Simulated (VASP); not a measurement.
# BN: single point with PBE+D3(BJ)

System: BN, a slab with vacuum.

```
B N
1.0
     2.50768    0.00000    0.00000
     0.00000    3.98196    0.00000
     0.00000    0.00000   24.70014
B N
6 6
Direct
  0.50000 0.72285 0.30534
  0.00000 0.41948 0.37917
  0.50000 0.11930 0.45245
  0.00000 0.81202 0.52505
  0.50000 0.50253 0.59759
  0.00000 0.19346 0.67169
  0.00000 0.62462 0.32899
  0.50000 0.32208 0.40295
  0.00000 0.01788 0.47592
  0.50000 0.70921 0.54833
  0.00000 0.40182 0.62046
  0.50000 0.10161 0.69205
```

```
Program             : VASP 6.6.1
Task                : single point
Functional          : PBE
Dispersion          : D3(BJ)
Potentials or basis : VASP PAW PBE potentials, release 64 (B, N)
Cutoff              : 520 eV
k mesh              : 11 × 7 × 1
Occupations         : gaussian, width 0.05 eV
Spin                : no spin polarisation
```

```yaml
Largest_force: 0.028 eV/Å
Band_gap_on_the_k_mesh: zero (bands 24 and 25 overlap by 0.35 eV)
Dispersion_energy_per_atom: -0.121 eV
```

Forces in eV/Å, atoms in the order of the input:
```
B    0.000  0.005 -0.004
B    0.000  0.003 -0.005
B    0.000 -0.004  0.007
B    0.000 -0.002  0.001
B    0.000  0.004 -0.008
B    0.000 -0.019  0.021
N    0.000  0.002 -0.007
N    0.000  0.004 -0.008
N    0.000 -0.002  0.003
N    0.000 -0.001  0.005
N    0.000  0.004 -0.001
N    0.000  0.006 -0.003
```

Levels at points of the mesh, in eV from the Fermi level:
```
           k point  band 22  band 23  band 24  band 25  band 26  band 27
(0.00, 0.00, 0.00)    -2.56    -2.38    -0.50     0.02     2.56     4.11
```

It took 9.7 min on 1 thread of Intel(R) Xeon(R) Platinum 8259CL CPU @ 2.50GHz (Skylake/Cascade Lake), with other jobs on the host, peak memory 0.42 GiB.
